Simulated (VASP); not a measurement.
# PbO (F-43m) in VASP: single point with PBE

Aim: the single point of PbO with PBE.

All numbers are computed with VASP 6.6.1; they aren't measurements. Logs are shortened: lines on timing, memory, paths and dates and some standing lists are left out, and cuts for length are marked.

## Step 1: The cell of the first run

Symmetry: F-43m, No. 216, cubic system. The conventional cell has a = 5.272 Å, b = 5.272 Å, c = 5.272 Å, α = 90.00°, β = 90.00°, γ = 90.00°. Pb (site symmetry -43m) has 4 O at 2.28 Å within 3.0 Å. O (site symmetry -43m) has 4 Pb at 2.28 Å within 3.0 Å.

## Step 2: Single point, PBE (strain -5.8%)

The input, INCAR:

```
SYSTEM = PbO
PREC = Accurate
ENCUT = 600
EDIFF = 1E-6
ISMEAR = -1
SIGMA = 0.02
LREAL = .False.
LASPH = .True.
NELM = 120
ALGO = Normal
ISIF = 2
LWAVE = .False.
LCHARG = .True.
GGA = PE
LELF = .True.
LVHAR = .True.
NBANDS = 17
GGA_COMPAT = .False.
```

The input, KPOINTS:

```
regular mesh
0
Gamma
  8 8 8
  0 0 0
```

The input, POSCAR:

```
PbO
1.0
    0.0000000000      2.6358879926      2.6358879926
    2.6358879926      0.0000000000      2.6358879926
    2.6358879926      2.6358879926      0.0000000000
Pb O
1 1
Direct
    0.0000000000      0.0000000000      0.0000000000
    0.2500000000      0.2500000000      0.2500000000
```

Potentials or basis: VASP PAW PBE potentials, release 64 (Pb_d, O).

The run is started by

```console
> cat potpaw_PBE.64/Pb_d/POTCAR potpaw_PBE.64/O/POTCAR > POTCAR
> mpirun -np 1 vasp_std > vasp.out
```

OUTCAR:

```text
SYSTEM = PbO
   PREC = Accurate
   ENCUT = 600
   EDIFF = 1E-6
   ISMEAR = -1
   LREAL = .False.
   LASPH = .True.
   NELM = 120
   ISIF = 2
   GGA = PE

 ion  position               nearest neighbor table
   1  0.000  0.000  0.000-   2 2.28   2 2.28   2 2.28   2 2.28
   2  0.250  0.250  0.250-   1 2.28   1 2.28   1 2.28   1 2.28

  LATTYP: Found a face centered cubic cell.
 ALAT       =     5.2717759852

  Lattice vectors:

 A1 = (   0.0000000000,   2.6358879926,   2.6358879926)
 A2 = (   2.6358879926,   0.0000000000,   2.6358879926)
 A3 = (   2.6358879926,   2.6358879926,   0.0000000000)

Analysis of symmetry for initial positions (statically):
=====================================================================
 Subroutine PRICEL returns:
 Original cell was already a primitive cell.

 Routine SETGRP: Setting up the symmetry group for a
 face centered cubic supercell.

 Subroutine GETGRP returns: Found 24 space group operations
 (whereof 24 operations were pure point group operations)
 out of a pool of 48 trial point group operations.

The static configuration has the point symmetry T_d .

Analysis of symmetry for dynamics (positions and initial velocities):
=====================================================================
 Subroutine PRICEL returns:
 Original cell was already a primitive cell.

 Routine SETGRP: Setting up the symmetry group for a
 face centered cubic supercell.

 Subroutine GETGRP returns: Found 24 space group operations
 (whereof 24 operations were pure point group operations)
 out of a pool of 48 trial point group operations.

The dynamic configuration has the point symmetry T_d .

 Subroutine INISYM returns: Found 24 space group operations
 (whereof 24 operations are pure point group operations),
 and found     1 'primitive' translations

----------------------------------------------------------------------------------------

                                     Primitive cell

  volume of cell :      36.6278

  direct lattice vectors                    reciprocal lattice vectors
     0.000000000  2.635887993  2.635887993    -0.189689396  0.189689396  0.189689396
     2.635887993  0.000000000  2.635887993     0.189689396 -0.189689396  0.189689396
     2.635887993  2.635887993  0.000000000     0.189689396  0.189689396 -0.189689396

  length of vectors
     3.727708548  3.727708548  3.727708548     0.328551671  0.328551671  0.328551671

  position of ions in fractional coordinates (direct lattice)
     0.000000000  0.000000000  0.000000000
     0.250000000  0.250000000  0.250000000

  ion indices of the primitive-cell ions
   primitive index   ion index
                 1           1
                 2           2

----------------------------------------------------------------------------------------

 KPOINTS: regular mesh

Automatic generation of k-mesh.
 Grid dimensions read from file:
 generate k-points for:    8    8    8

 Generating k-lattice:

  Cartesian coordinates                     Fractional coordinates (reciprocal lattice)
    -0.023711174  0.023711174  0.023711174     0.125000000  0.000000000  0.000000000
     0.023711174 -0.023711174  0.023711174     0.000000000  0.125000000  0.000000000
     0.023711174  0.023711174 -0.023711174     0.000000000  0.000000000  0.125000000

  Length of vectors
     0.041068959  0.041068959  0.041068959

  Shift w.r.t. Gamma in fractional coordinates (k-lattice)
     0.000000000  0.000000000  0.000000000

 Subroutine IBZKPT returns following result:
 ===========================================

 Found     29 irreducible k-points:

 Following reciprocal coordinates:
            Coordinates               Weight
  0.000000  0.000000  0.000000      1.000000
  0.125000  0.000000  0.000000      8.000000
  0.250000  0.000000  0.000000      8.000000
  0.375000  0.000000  0.000000      8.000000
  0.500000  0.000000  0.000000      4.000000
  0.125000  0.125000  0.000000      6.000000
[... 16 lines left out ...]
  0.500000  0.250000  0.125000     48.000000
 -0.375000  0.250000  0.125000     24.000000
 [... further k-points ...]
   k-points           NKPTS =     29   k-points in BZ     NKDIM =     29   number of bands    NBANDS=     17
   number of dos      NEDOS =    301   number of ions     NIONS =      2
   total plane-waves  NPLWV =  27000
   dimension x,y,z NGX =    30 NGY =   30 NGZ =   30
   dimension x,y,z NGXF=    60 NGYF=   60 NGZF=   60
   ions per type =               1   1
   NGX,Y,Z   is equivalent  to a cutoff of  13.38, 13.38, 13.38 a.u.
   NGXF,Y,Z  is equivalent  to a cutoff of  26.76, 26.76, 26.76 a.u.
 SYSTEM =  PbO
   PREC   = accura    normal or accurate (medium, high low for compatibility)
   ISTART =      0    job   : 0-new  1-cont  2-samecut
   ICHARG =      2    charge: 1-file 2-atom 10-const
   ISPIN  =      1    spin polarized calculation?
   LNONCOLLINEAR =      F non collinear calculations
   LSORBIT =      F    spin-orbit coupling
   LASPH  =      T    aspherical Exc in radial PAW
   ENCUT  =  600.0 eV  44.10 Ry    6.64 a.u.   7.45  7.45  7.45*2*pi/ulx,y,z
   NELM   =    120;   NELMIN=  2; NELMDL= -5     # of ELM steps
   EDIFF  = 0.1E-05   stopping-criterion for ELM
   LREAL  =      F    real-space projection
   EDIFFG = 0.1E-04   stopping-criterion for IOM
   NSW    =      0    number of steps for IOM
   IBRION =     -1    ionic relax: 0-MD 1-quasi-New 2-CG
   NFREE  =      0    steps in history (QN), initial steepest desc. (CG)
   ISIF   =      2    stress and relaxation
   ISYM   =      2    0-nonsym 1-usesym 2-fastsym
   POTIM  = 0.5000    time-step for ionic-motion
   TEBEG  =    0.0;   TEEND  =   0.0 temperature during run
   PSTRESS=    0.0 pullay stress
   NELECT =      20.0000    total number of electrons
   NUPDOWN=      -1.0000    fix difference up-down
   EMIN   =  10.00;   EMAX   =-10.00  energy-range for DOS
   EFERMI =   0.00;   METHOD = LEGACY
   ISMEAR =    -1;   SIGMA  =   0.02  broadening in eV -4-tet -1-fermi 0-gaus
   EFERMI_NEDOS =   21; number of points for ismear=-14 and -15
   IALGO  =     38    algorithm
   IMIX   =      4    mixing-type and parameters
     AMIX     =   0.40;   BMIX     =  1.00
     AMIX_MAG =   1.60;   BMIX_MAG =  1.00
  volume/ion in A,a.u.               =      18.31       123.59
  Fermi-wavevector in a.u.,A,eV,Ry     =   1.338077  2.528600 24.360564  1.790451
  Thomas-Fermi vector in A             =   2.466576
   LORBIT       =      0    0 simple, 1 ext, 2 COOP (PROOUT), +10 PAW based schemes
   GGA     = PE    functional components
   LHFCALC =     F    Hartree Fock is set to
   AEXX    =    0.0000 exact exchange contribution
   IVDW    =     0    specifies the selected vdW correction
   LEPSILON=     F    determine dielectric tensor
   LRPA    =     F    only Hartree local field effects (RPA)
 non-spin polarized calculation
  energy-cutoff  :      600.00
  volume of cell :       36.63
 maximum number of plane-waves:      1243
 NGX is ok and might be reduce to    30

 number of electron      20.0000003 magnetization

 Free energy of the ion-electron system (eV)
  ---------------------------------------------------
  ext. energy  EPLUGINS =         0.00000000
  ---------------------------------------------------
  free energy    TOTEN  =        -9.87149960 eV

  energy without entropy =       -9.87109544  energy(sigma->0) =       -9.87129752

 E-fermi :   7.0257     XC(G=0): -10.2652

 val. band max:        7.0230453501   @ k =  -0.2500   0.5000   0.2500
 cond. band min:       7.5988838122   @ k =   0.5000   0.3750   0.0000
 fundamental gap:      0.5758384621
 Fermi energy:         7.0257269922

 k-point     1 :       0.0000    0.0000    0.0000
  band No.  band energies     occupation
      1     -12.3625      2.00000
      2      -9.8938      2.00000
      3      -9.8938      2.00000
      4      -9.8938      2.00000
      5      -9.6739      2.00000
      6      -9.6739      2.00000
[... 9 lines left out ...]
     16      19.4456      0.00000
     17      19.4456      0.00000

 k-point     2 :       0.1250    0.0000    0.0000
  band No.  band energies     occupation
      1     -12.3487      2.00000
      2      -9.8759      2.00000
      3      -9.8759      2.00000
      4      -9.7956      2.00000
      5      -9.6741      2.00000
      6      -9.6741      2.00000
[... 9 lines left out ...]
     16      19.0628      0.00000
     17      19.0628      0.00000

 k-point     3 :       0.2500    0.0000    0.0000
  band No.  band energies     occupation
      1     -12.3295      2.00000
      2      -9.8442      2.00000
      3      -9.8442      2.00000
      4      -9.6620      2.00000
      5      -9.6620      2.00000
      6      -9.5080      2.00000
[... 9 lines left out ...]
     16      18.8325      0.00000
     17      20.8897      0.00000

 k-point     4 :       0.3750    0.0000    0.0000
  band No.  band energies     occupation
      1     -12.3280      2.00000
      2      -9.8325      2.00000
      3      -9.8325      2.00000
      4      -9.6286      2.00000
      5      -9.6286      2.00000
      6      -9.1342      2.00000
[... 9 lines left out ...]
     16      19.2269      0.00000
     17      21.3240      0.00000

 k-point     5 :       0.5000    0.0000    0.0000
  band No.  band energies     occupation
      1     -12.3317      2.00000
      2      -9.8326      2.00000
      3      -9.8326      2.00000
      4      -9.6093      2.00000
      5      -9.6093      2.00000
      6      -8.9472      2.00000
[... 9 lines left out ...]
     16      19.5964      0.00000
     17      20.9764      0.00000

 k-point     6 :       0.1250    0.1250    0.0000
  band No.  band energies     occupation
      1     -12.3442      2.00000
      2      -9.8575      2.00000
      3      -9.8575      2.00000
      4      -9.7892      2.00000
      5      -9.6852      2.00000
      6      -9.6623      2.00000
[... 9 lines left out ...]
     16      20.2931      0.00000
     17      20.2931      0.00000

 k-point     7 :       0.2500    0.1250    0.0000
  band No.  band energies     occupation
      1     -12.3278      2.00000
      2      -9.8329      2.00000
      3      -9.8199      2.00000
      4      -9.7099      2.00000
      5      -9.6471      2.00000
      6      -9.5476      2.00000
[... 9 lines left out ...]
     16      20.3800      0.00000
     17      21.1855      0.00000

 k-point     8 :       0.3750    0.1250    0.0000
  band No.  band energies     occupation
      1     -12.3226      2.00000
      2      -9.8246      2.00000
      3      -9.8015      2.00000
      4      -9.6838      2.00000
      5      -9.6200      2.00000
      6      -9.1843      2.00000
[... 9 lines left out ...]
     16      20.2744      0.00000
     17      22.0381      0.00000
[... 203 lines left out ...]
      1     -12.3222      2.00000
      2      -9.8057      2.00000
      3      -9.6728      2.00000
      4      -9.6559      2.00000
      5      -9.6013      2.00000
      6      -8.8130      2.00000
[... 9 lines left out ...]
     16      22.6017      0.00000
     17      23.5000      0.00000

 k-point    20 :      -0.3750    0.3750    0.0000
  band No.  band energies     occupation
      1     -12.3202      2.00000
      2      -9.7983      2.00000
      3      -9.6990      2.00000
      4      -9.6728      2.00000
      5      -9.6263      2.00000
      6      -8.6948      2.00000
[... 9 lines left out ...]
     16      21.6561      0.00000
     17      22.4355      0.00000

 k-point    21 :       0.5000    0.5000    0.0000
  band No.  band energies     occupation
      1     -12.3254      2.00000
      2      -9.8222      2.00000
      3      -9.6303      2.00000
      4      -9.6303      2.00000
      5      -9.5939      2.00000
      6      -8.8119      2.00000
[... 9 lines left out ...]
     16      22.7684      0.00000
     17      24.2887      0.00000

 k-point    22 :       0.3750    0.2500    0.1250
  band No.  band energies     occupation
      1     -12.3196      2.00000
      2      -9.8063      2.00000
      3      -9.7854      2.00000
      4      -9.7143      2.00000
      5      -9.6361      2.00000
      6      -9.2836      2.00000
[... 9 lines left out ...]
     16      20.5041      0.00000
     17      22.1689      0.00000

 k-point    23 :       0.5000    0.2500    0.1250
  band No.  band energies     occupation
      1     -12.3194      2.00000
      2      -9.8119      2.00000
      3      -9.7626      2.00000
      4      -9.6877      2.00000
      5      -9.6251      2.00000
      6      -8.9480      2.00000
[... 9 lines left out ...]
     16      20.7039      0.00000
     17      22.5312      0.00000

 k-point    24 :      -0.3750    0.2500    0.1250
  band No.  band energies     occupation
      1     -12.3214      2.00000
      2      -9.8186      2.00000
      3      -9.7573      2.00000
      4      -9.6667      2.00000
      5      -9.6222      2.00000
      6      -8.7875      2.00000
[... 9 lines left out ...]
     16      21.0064      0.00000
     17      22.5012      0.00000

 [... further k-points ...]

------------------------ aborting loop because EDIFF is reached ----------------------------------------

  FORCE on cell =-STRESS in cart. coord.  units (eV):
  Direction    XX          YY          ZZ          XY          YZ          ZX
  --------------------------------------------------------------------------------------
  -------------------------------------------------------------------------------------
  Total        4.7519744      4.7519744      4.7519744      0.0000000      0.0000000      0.0000000
  in kB      207.8613899    207.8613899    207.8613899      0.0000000      0.0000000      0.0000000
  external PRESSURE =     207.8613899 kB  Pullay stress =       0.0000000 kB

 VOLUME and BASIS-vectors are now :
 -----------------------------------------------------------------------------
  energy-cutoff  :      600.00
  volume of cell :       36.63
      direct lattice vectors                 reciprocal lattice vectors
     0.000000000  2.635887993  2.635887993    -0.189689396  0.189689396  0.189689396
     2.635887993  0.000000000  2.635887993     0.189689396 -0.189689396  0.189689396
     2.635887993  2.635887993  0.000000000     0.189689396  0.189689396 -0.189689396

 POSITION                                       TOTAL-FORCE (eV/Angst)
 -----------------------------------------------------------------------------------
      0.00000      0.00000      0.00000         0.000000      0.000000      0.000000
      1.31794      1.31794      1.31794        -0.000000     -0.000000     -0.000000
 -----------------------------------------------------------------------------------
    total drift:                               -0.000000     -0.000000     -0.000000

  FREE ENERGIE OF THE ION-ELECTRON SYSTEM (eV)
  ---------------------------------------------------
  free  energy   TOTEN  =        -9.8714995979 eV

  energy  without entropy=       -9.8710954441  energy(sigma->0) =       -9.87129752
```

Run time: 23 s. Hardware: 1 thread of Intel Xeon 8481C, shared host; peak memory 0.18 GiB.

Results:

```
Free energy            : -9.8715 eV
Pressure               : 20.8 GPa
Band gap on the k mesh : zero (bands 10 and 11 overlap by 0.17 eV)
```

Caveat: the cell differs from its parent crystal (strain -5.8%); the cell stands under pressure; the structure was generated, so it needn't be the stable form of PbO; semilocal functionals underestimate gaps, and a narrow one can read as zero; spin-orbit coupling is left out, which moves the levels of the heavy elements.

The gap in the log of VASP goes by the Fermi energy; the results here count the filled bands.